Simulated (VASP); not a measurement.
A run of VASP 6.6.1:

INCAR

```
SYSTEM = CdTe
PREC     = Accurate       ! precision mode
ENCUT    = 500            ! plane-wave cutoff, eV
EDIFF    = 1E-6           ! SCF threshold, eV
ISMEAR   = 0              ! smearing method
SIGMA    = 0.01           ! smearing width, eV
LREAL    = .False.        ! projectors in reciprocal space
LASPH    = .True.         ! aspherical terms in the spheres
NELM     = 120            ! most SCF steps
ALGO     = Normal         ! electronic algorithm
ISIF     = 2              ! what is computed and relaxed
LWAVE    = .False.        ! write WAVECAR
LCHARG   = .False.        ! write CHGCAR
GGA      = CA             ! functional
NBANDS   = 16             ! bands
GGA_COMPAT= .False.
```

File KPOINTS:

```
Automatic mesh
0
Gamma
  8 8 8
  0 0 0
```

POSCAR

```
CdTe
1.0
    0.0000000000      2.8632992484      2.8632992484
    2.8632992484      0.0000000000      2.8632992484
    2.8632992484      2.8632992484      0.0000000000
Cd Te
1 1
Direct
    0.0000000000      0.0000000000      0.0000000000
    0.7500000000      0.7500000000      0.7500000000
```

Potentials or basis: VASP PAW LDA potentials, release 64 (Cd, Te).

Command:

```bash
$ cat potpaw_LDA.64/Cd/POTCAR potpaw_LDA.64/Te/POTCAR > POTCAR
$ mpirun -np 1 vasp_std > vasp.out
```

Hardware: 1 thread of Intel(R) Xeon(R) Processor (Emerald Rapids), on a shared host.

Task: How long does it take, and how much memory?

Result: Run time: 19 s on 1 thread of Intel(R) Xeon(R) Processor (Emerald Rapids) (shared host), peak memory 0.16 GiB. Counts: scf iterations 12, k points 29.
